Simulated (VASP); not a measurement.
Al4BSbP2:

```xyz
8
Lattice="5.1500 0.0000 0.0000 0.0000 5.1500 0.0000 0.0000 0.0000 5.1000" Properties=species:S:1:pos:R:3 pbc="T T T"
Al    2.5750    0.0000    0.0000
Al    2.5750    2.5750    2.5500
Al    0.0000    0.0000    2.5500
Al    0.0000    2.5750    0.0000
B     0.0000    0.0000    0.0000
Sb    2.5750    2.5750    0.0000
P     2.5750    0.0000    2.5500
P     0.0000    2.5750    2.5500
```

| Item | Value |
| --- | --- |
| Program | VASP 6.6.1 |
| Task | relaxation of cell and atoms |
| Functional | PBE |
| Potentials or basis | VASP PAW PBE potentials, release 64 (Al, B, Sb, P) |
| Cutoff | 500 eV |
| k mesh | 3 × 3 × 3 |
| Occupations | gaussian, width 0.2 eV |
| Spin | no spin polarisation |

At the start: pressure 3.6 GPa; volume 16.91 Å³/atom.

Q: How do energy, volume and symmetry change on relaxing?

A: Over 3 steps the energy falls by 9.1 meV/atom and the volume is 17.62 Å³/atom (+4.2 %); space group P4/mmm (No. 123, to 0.1 Å) before and after.

The path:
| step | energy change (eV) | largest force (eV/Å) | pressure (GPa) | volume (Å³) |
| --- | --- | --- | --- | --- |
| 1 | 0.0000 | 0.0000 | 3.59 | 135.26 |
| 2 | -0.0660 | 0.0000 | -1.26 | 142.80 |
| 3 | -0.0730 | 0.0000 | -0.18 | 140.93 |

Final structure:
```xyz
8
Lattice="5.1986 0.0000 0.0000 0.0000 5.1986 0.0000 0.0000 0.0000 5.2147" Properties=species:S:1:pos:R:3 pbc="T T T"
Al    2.5993    0.0000    0.0000
Al    2.5993    2.5993    2.6073
Al    0.0000    0.0000    2.6073
Al    0.0000    2.5993    0.0000
B     0.0000    0.0000    0.0000
Sb    2.5993    2.5993    0.0000
P     2.5993    0.0000    2.6073
P     0.0000    2.5993    2.6073
```

Caveat: the k points lie up to 0.40 Å⁻¹ apart in the final cell, too coarse for converged energies and pressures of a metal.

The PBE cell relaxation behind this (8 atoms in its input) took 51 s on one MPI rank of Intel Xeon (Emerald Rapids). Command: `mpirun -np 1 vasp_std > vasp.out`. The host was shared, so the time is rough.
